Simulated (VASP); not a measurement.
# Cl2 in VASP: a series of runs

The runs below take Cl2 through single point, with PBE+D3(BJ), PBE.

Program: VASP 6.6.1. These are calculated values, not measurements. Logs are shortened: lines on timing, memory, paths and dates and some standing lists are left out, and cuts for length are marked.

## 1. The cell of the first run

The cell holds a molecule in a box, 2 atoms: a = 12.244 Å, b = 12.744 Å, c = 13.244 Å, α = 90.00°, β = 90.00°, γ = 90.00°.

## 2. Single point, PBE+D3(BJ)

INCAR reads:

```
SYSTEM = Cl
ALGO = Normal ; EDIFF = 1E-6
ENCUT = 400 ; GGA = PE
GGA_COMPAT = .FALSE. ; ISIF = 2
ISMEAR = 0 ; IVDW = 12
LASPH = .TRUE. ; LCHARG = .TRUE.
LELF = .TRUE. ; LREAL = .FALSE.
LVHAR = .TRUE. ; LWAVE = .FALSE.
NBANDS = 14 ; NELM = 120
NELMDL = -8 ; PREC = Accurate
SIGMA = 0.005
```

KPOINTS reads:

```
k-points
0
G
  1 1 1
  0 0 0
```

POSCAR reads:

```
Cl
1.0
   12.2435518912      0.0000000000      0.0000000000
    0.0000000000     12.7435518912      0.0000000000
    0.0000000000      0.0000000000     13.2435518912
Cl
2
Direct
    0.5111336200      0.4673064400      0.5653321900
    0.4986795700      0.5458791700      0.4346711100
```

Potentials or basis: VASP PAW PBE potentials, release 64 (Cl).

Command:

```sh
$ cat potpaw_PBE.64/Cl/POTCAR > POTCAR
$ mpirun -np 1 vasp_gam > vasp.out
```

OUTCAR:

```text
SYSTEM = Cl
   EDIFF = 1E-6
   ENCUT = 400
   GGA = PE
   ISIF = 2
   ISMEAR = 0
   IVDW = 12
   LASPH = .TRUE.
   LREAL = .FALSE.
   NELM = 120
   NELMDL = -8
   PREC = Accurate
 IVDW          = 12

 ion  position               nearest neighbor table
   1  0.511  0.467  0.565-   2 2.01
   2  0.499  0.546  0.435-   1 2.01

  LATTYP: Found a simple orthorhombic cell.
 ALAT       =    12.2435518912
 B/A-ratio  =     1.0408378226
 C/A-ratio  =     1.0816756452

  Lattice vectors:

 A1 = (  12.2435518912,   0.0000000000,   0.0000000000)
 A2 = (   0.0000000000,  12.7435518912,   0.0000000000)
 A3 = (   0.0000000000,   0.0000000000,  13.2435518912)

Analysis of symmetry for initial positions (statically):
=====================================================================
 Subroutine PRICEL returns:
 Original cell was already a primitive cell.

 Routine SETGRP: Setting up the symmetry group for a
 simple orthorhombic supercell.

 Subroutine GETGRP returns: Found  2 space group operations
 (whereof  1 operations were pure point group operations)
 out of a pool of  8 trial point group operations.

The static configuration has the point symmetry C_1 .
 The point group associated with its full space group is S_2 .

Analysis of symmetry for dynamics (positions and initial velocities):
=====================================================================
 Subroutine PRICEL returns:
 Original cell was already a primitive cell.

 Routine SETGRP: Setting up the symmetry group for a
 simple orthorhombic supercell.

 Subroutine GETGRP returns: Found  2 space group operations
 (whereof  1 operations were pure point group operations)
 out of a pool of  8 trial point group operations.

The dynamic configuration has the point symmetry C_1 .
 The point group associated with its full space group is S_2 .

 Subroutine INISYM returns: Found  2 space group operations
 (whereof  1 operations are pure point group operations),
 and found     1 'primitive' translations

----------------------------------------------------------------------------------------

                                     Primitive cell

  volume of cell :    2066.3429

  direct lattice vectors                    reciprocal lattice vectors
    12.243551891  0.000000000  0.000000000     0.081675645  0.000000000  0.000000000
     0.000000000 12.743551891  0.000000000     0.000000000  0.078471058  0.000000000
     0.000000000  0.000000000 13.243551891     0.000000000  0.000000000  0.075508444

  length of vectors
[... 60 lines left out ...]
   EDIFFG = 0.1E-04   stopping-criterion for IOM
   NSW    =      0    number of steps for IOM
   IBRION =     -1    ionic relax: 0-MD 1-quasi-New 2-CG
   NFREE  =      0    steps in history (QN), initial steepest desc. (CG)
   ISIF   =      2    stress and relaxation
   ISYM   =      2    0-nonsym 1-usesym 2-fastsym
   POTIM  = 0.5000    time-step for ionic-motion
   TEBEG  =    0.0;   TEEND  =   0.0 temperature during run
   PSTRESS=    0.0 pullay stress
   NELECT =      14.0000    total number of electrons
   NUPDOWN=      -1.0000    fix difference up-down
   EMIN   =  10.00;   EMAX   =-10.00  energy-range for DOS
   EFERMI =   0.00;   METHOD = LEGACY
   ISMEAR =     0;   SIGMA  =   0.01  broadening in eV -4-tet -1-fermi 0-gaus
   EFERMI_NEDOS =   21; number of points for ismear=-14 and -15
   IALGO  =     38    algorithm
   IMIX   =      4    mixing-type and parameters
     AMIX     =   0.40;   BMIX     =  1.00
     AMIX_MAG =   1.60;   BMIX_MAG =  1.00
  volume/ion in A,a.u.               =    1033.17      6972.19
  Fermi-wavevector in a.u.,A,eV,Ry     =   0.309778  0.585395  1.305645  0.095962
  Thomas-Fermi vector in A             =   1.186804
   LORBIT       =      0    0 simple, 1 ext, 2 COOP (PROOUT), +10 PAW based schemes
   GGA     = PE    functional components
   LHFCALC =     F    Hartree Fock is set to
   AEXX    =    0.0000 exact exchange contribution
   IVDW    =    12    specifies the selected vdW correction
   LEPSILON=     F    determine dielectric tensor
   LRPA    =     F    only Hartree local field effects (RPA)
 non-spin polarized calculation
 Gauss-broadening in eV      SIGMA  =   0.01
  energy-cutoff  :      400.00
  volume of cell :     2066.34
 maximum number of plane-waves:     18715
 NGX is ok and might be reduce to    80

 number of electron      14.0000001 magnetization

 Free energy of the ion-electron system (eV)
  ---------------------------------------------------
  ext. energy  EPLUGINS =         0.00000000
  ---------------------------------------------------
  free energy    TOTEN  =        -3.59735434 eV

  energy without entropy =       -3.59735434  energy(sigma->0) =       -3.59735434

 E-fermi :  -7.1054     XC(G=0):  -0.4782

 val. band max:       -7.1462721028   @ k =   0.0000   0.0000   0.0000
 cond. band min:      -4.1567374758   @ k =   0.0000   0.0000   0.0000
 fundamental gap:      2.9895346270
 Fermi energy:        -7.1054031504

 k-point     1 :       0.0000    0.0000    0.0000
  band No.  band energies     occupation
      1     -23.2884      2.00000
      2     -19.1477      2.00000
      3     -11.7702      2.00000
      4      -9.7496      2.00000
      5      -9.7494      2.00000
      6      -7.1465      2.00000
      7      -7.1463      2.00000
      8      -4.1567      0.00000
      9      -0.3321      0.00000
     10       0.5681      0.00000
     11       0.6471      0.00000
     12       0.7466      0.00000
     13       0.7878      0.00000
     14       0.8804      0.00000

------------------------ aborting loop because EDIFF is reached ----------------------------------------

 Edisp (eV)   -0.02837

 E8    (eV) :    -0.0110

  FORCE on cell =-STRESS in cart. coord.  units (eV):
  Direction    XX          YY          ZZ          XY          YZ          ZX
  --------------------------------------------------------------------------------------
  -------------------------------------------------------------------------------------
  Total      -0.02484    -0.12938    -0.34310     0.01641     0.18501    -0.02822
  in kB      -0.01926    -0.10032    -0.26603     0.01272     0.14345    -0.02188
  external pressure =       -0.13 kB  Pullay stress =        0.00 kB

 VOLUME and BASIS-vectors are now :
 -----------------------------------------------------------------------------
  energy-cutoff  :      400.00
  volume of cell :     2066.34
      direct lattice vectors                 reciprocal lattice vectors
    12.243551891  0.000000000  0.000000000     0.081675645  0.000000000  0.000000000
     0.000000000 12.743551891  0.000000000     0.000000000  0.078471058  0.000000000
     0.000000000  0.000000000 13.243551891     0.000000000  0.000000000  0.075508444

 POSITION                                       TOTAL-FORCE (eV/Angst)
 -----------------------------------------------------------------------------------
      6.25809      5.95514      7.48701        -0.015941      0.105263     -0.181697
      6.10561      6.95644      5.75659         0.015941     -0.105263      0.181697
 -----------------------------------------------------------------------------------
    total drift:                               -0.000009     -0.000018      0.000004

  FREE ENERGIE OF THE ION-ELECTRON SYSTEM (eV)
  ---------------------------------------------------
  free  energy   TOTEN  =        -3.6257226590 eV

  energy  without entropy=       -3.6257226590  energy(sigma->0) =       -3.62572266
```

It took 2.1 min on 1 thread of Intel Xeon (Emerald Rapids), shared host; peak memory 0.94 GiB.

Results:

- Free energy: -3.6257 eV
- Largest force: 0.211 eV/Å
- Gap between the frontier levels: 2.99 eV
- Dispersion energy per atom: -0.014 eV

Forces in eV/Å, atoms in the order of the input:
```
Cl  -0.016  0.105 -0.182
Cl   0.016 -0.105  0.182
```

Levels at points of the mesh, in eV from the valence-band top:
```csv
k point,band 5,band 6,band 7,band 8,band 9,band 10
"(0.00, 0.00, 0.00)",-2.60,0.00,0.00,2.99,6.81,7.71
```

## 3. Single point, PBE

INCAR reads:

```
PREC = Accurate
ENCUT = 400
EDIFF = 1E-6
ISMEAR = 0
SIGMA = 0.005
LREAL = F
LASPH = T
NELM = 120
ALGO = Normal
ISIF = 2
LWAVE = F
LCHARG = T
GGA = PE
LELF = T
LVHAR = T
NBANDS = 14
GGA_COMPAT = F
NELMDL = -8
```

KPOINTS reads:

```
Automatic mesh
0
Gamma
  1 1 1
```

POSCAR is that of step 2.

Potentials or basis: VASP PAW PBE potentials, release 64 (Cl).

Command:

```sh
$ cat potpaw_PBE.64/Cl/POTCAR > POTCAR
$ mpirun -np 1 vasp_gam > vasp.out
```

It took 2.6 min on 1 thread of Intel Xeon (Emerald Rapids), shared host; peak memory 0.93 GiB.

The run converged. Its results:

```yaml
Free_energy: -3.5974 eV
Largest_force: 0.209 eV/Å
Gap_between_the_frontier_levels: 2.99 eV
```

Forces on the atoms (eV/Å):
```
Cl  -0.016  0.105 -0.181
Cl   0.016 -0.105  0.181
```

Levels at points of the mesh, in eV from the valence-band top:
```
           k point  band 3  band 4  band 5  band 6  band 7  band 8  band 9  band 10  band 11  band 12
(0.00, 0.00, 0.00)   -4.62   -2.60   -2.60    0.00    0.00    2.99    6.81     7.71     7.79     7.89
```

## 4. Single point, PBE+D3(BJ)

INCAR reads:

```
SYSTEM = Cl
  ALGO = Normal
  EDIFF = 1E-6
  ENCUT = 400
  GGA = PE
  GGA_COMPAT = .False.
  ISIF = 2
  ISMEAR = 0
  IVDW = 12
  LASPH = .True.
  LCHARG = .False.
  LREAL = .False.
  LWAVE = .False.
  NBANDS = 14
  NELM = 120
  NELMDL = -8
  PREC = Accurate
  SIGMA = 0.005
```

KPOINTS reads:

```
k-points
0
Gamma
  1 1 1
  0 0 0
```

POSCAR reads:

```
Cl
1.0
   12.2435518912      0.0000000000      0.0000000000
    0.0000000000     12.7435518912      0.0000000000
    0.0000000000      0.0000000000     13.2435518912
Cl
2
Direct
    0.5111336176      0.4673064394      0.5653321924
    0.4986795724      0.5458791706      0.4346711076
```

Potentials or basis: VASP PAW PBE potentials, release 64 (Cl).

Command:

```sh
$ cat potpaw_PBE.64/Cl/POTCAR > POTCAR
$ mpirun -np 1 vasp_gam > vasp.out
```

OUTCAR:

```text
SYSTEM = Cl
   EDIFF = 1E-6
   ENCUT = 400
   GGA = PE
   ISIF = 2
   ISMEAR = 0
   IVDW = 12
   LASPH = .True.
   LREAL = .False.
   NELM = 120
   NELMDL = -8
   PREC = Accurate
 IVDW          = 12

 ion  position               nearest neighbor table
   1  0.511  0.467  0.565-   2 2.01
   2  0.499  0.546  0.435-   1 2.01

  LATTYP: Found a simple orthorhombic cell.
 ALAT       =    12.2435518912
 B/A-ratio  =     1.0408378226
 C/A-ratio  =     1.0816756452

[... 181 lines left out ...]
     14       0.8804      0.00000

------------------------ aborting loop because EDIFF is reached ----------------------------------------

 Edisp (eV)   -0.02837

 E8    (eV) :    -0.0110

  FORCE on cell =-STRESS in cart. coord.  units (eV):
  Direction    XX          YY          ZZ          XY          YZ          ZX
  --------------------------------------------------------------------------------------
  -------------------------------------------------------------------------------------
  Total      -0.02484    -0.12938    -0.34310     0.01641     0.18502    -0.02822
  in kB      -0.01926    -0.10032    -0.26603     0.01272     0.14346    -0.02188
  external pressure =       -0.13 kB  Pullay stress =        0.00 kB

 VOLUME and BASIS-vectors are now :
 -----------------------------------------------------------------------------
  energy-cutoff  :      400.00
  volume of cell :     2066.34
      direct lattice vectors                 reciprocal lattice vectors
    12.243551891  0.000000000  0.000000000     0.081675645  0.000000000  0.000000000
     0.000000000 12.743551891  0.000000000     0.000000000  0.078471058  0.000000000
     0.000000000  0.000000000 13.243551891     0.000000000  0.000000000  0.075508444

 POSITION                                       TOTAL-FORCE (eV/Angst)
 -----------------------------------------------------------------------------------
      6.25809      5.95514      7.48701        -0.015941      0.105263     -0.181698
      6.10561      6.95644      5.75659         0.015941     -0.105263      0.181698
 -----------------------------------------------------------------------------------
    total drift:                               -0.000009     -0.000018      0.000004

  FREE ENERGIE OF THE ION-ELECTRON SYSTEM (eV)
  ---------------------------------------------------
  free  energy   TOTEN  =        -3.6257226468 eV

  energy  without entropy=       -3.6257226468  energy(sigma->0) =       -3.62572265
```

OSZICAR:

```text
N       E                     dE             d eps       ncg     rms          rms(c)
DAV:   1     0.154636435667E+03    0.15464E+03   -0.24368E+03    28   0.434E+02
DAV:   2     0.461182736068E+02   -0.10852E+03   -0.10604E+03    50   0.593E+01
DAV:   3     0.819593819018E+00   -0.45299E+02   -0.45213E+02    40   0.728E+01
[... 16 lines left out ...]
DAV:  20    -0.359733782993E+01   -0.20963E-04   -0.73167E-07    48   0.335E-03    0.599E-04
DAV:  21    -0.359734520454E+01   -0.73746E-05   -0.12045E-07    36   0.141E-03    0.149E-03
DAV:  22    -0.359735171196E+01   -0.65074E-05   -0.15324E-07    36   0.150E-03    0.723E-04
DAV:  23    -0.359735340875E+01   -0.16968E-05   -0.16944E-08    32   0.637E-04    0.271E-04
DAV:  24    -0.359735432724E+01   -0.91850E-06   -0.14569E-08    20   0.590E-04
   1 F= -.36257226E+01 E0= -.36257226E+01  d E =-.419241E-31
```

Run time: 93 s. Hardware: 1 thread of Intel Xeon (Emerald Rapids), shared host; peak memory 0.9 GiB.

Results:

```
Free energy                     : -3.6257 eV
Largest force                   : 0.211 eV/Å
Gap between the frontier levels : 2.99 eV
Dispersion energy per atom      : -0.014 eV
```

Forces on the atoms (eV/Å):
```
Cl  -0.016  0.105 -0.182
Cl   0.016 -0.105  0.182
```
